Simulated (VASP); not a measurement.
Wanted: the native input for a VASP 6.6.1 run.

```
Task                               : single point
Functional                         : PBE-based screened hybrid with 30 % exact exchange
Potentials or basis                : VASP PAW PBE potentials, release 64 (B)
Cutoff                             : 420 eV
k mesh                             : 6 × 6 × 8
Occupations                        : fermi-dirac, width 0.05 eV
Spin                               : no spin polarisation
Dipole correction                  : no
Grid for exact exchange (PRECFOCK) : Normal
Share of exact exchange            : 0.3
Further INCAR settings             : ALGO = Normal; EDIFF = 1e-06; NBANDS = 8
Screening parameter                : 0.2 1/Å
```

B:

```
CELL_PARAMETERS angstrom
2.34611 0.00000 0.00000
0.00000 2.34611 0.00000
0.00000 0.00000 1.58579
ATOMIC_POSITIONS crystal
B 0.50000 0.50000 0.50000
```

The input as run:

POSCAR

```
B
1.0
    2.3461100000      0.0000000000      0.0000000000
    0.0000000000      2.3461100000      0.0000000000
    0.0000000000      0.0000000000      1.5857900000
B
1
Direct
    0.5000000000      0.5000000000      0.5000000000
```

INCAR.step1

```
ALGO = Normal
EDIFF = 1E-5
ENCUT = 420
GGA = PE
GGA_COMPAT = F
ISIF = 2
ISMEAR = -1
LASPH = T
LCHARG = F
LREAL = F
LWAVE = T
NBANDS = 8
NELM = 120
PREC = Accurate
SIGMA = 0.05
```

INCAR.step2

```
AEXX = 0.3
ALGO = Normal
EDIFF = 1E-6
ENCUT = 420
GGA = PE
GGA_COMPAT = F
HFSCREEN = 0.2
ISIF = 2
ISMEAR = -1
ISTART = 1
LASPH = T
LCHARG = F
LHFCALC = T
LREAL = F
LWAVE = F
NBANDS = 8
NELM = 120
PREC = Accurate
PRECFOCK = Normal
SIGMA = 0.05
```

KPOINTS

```
k-points
0
Gamma
  6 6 8
```

Potentials or basis: VASP PAW PBE potentials, release 64 (B).

Run with:

```sh
$ cat potpaw_PBE.64/B/POTCAR > POTCAR
$ cp INCAR.step1 INCAR
$ mpirun -np 1 vasp_std > vasp.out
$ cp INCAR.step2 INCAR
$ mpirun -np 1 vasp_std > vasp.out
```

It gave:

The pressure is -1.4 GPa. The band gap on the k mesh is zero (an odd number of electrons rules out a gap without spin polarisation).

Caveat: the k points lie up to 0.50 Å⁻¹ apart, too coarse for converged energies and pressures of a metal; the PAW data sets were made with another functional, which shifts forces and pressure a little; an odd number of electrons without spin polarisation forces a metal; a magnetic or distorted state may lie lower.

Run time: 84 s on 1 thread of Intel(R) Xeon(R) Processor (Emerald Rapids), with other jobs on the host, peak memory 0.2 GiB.
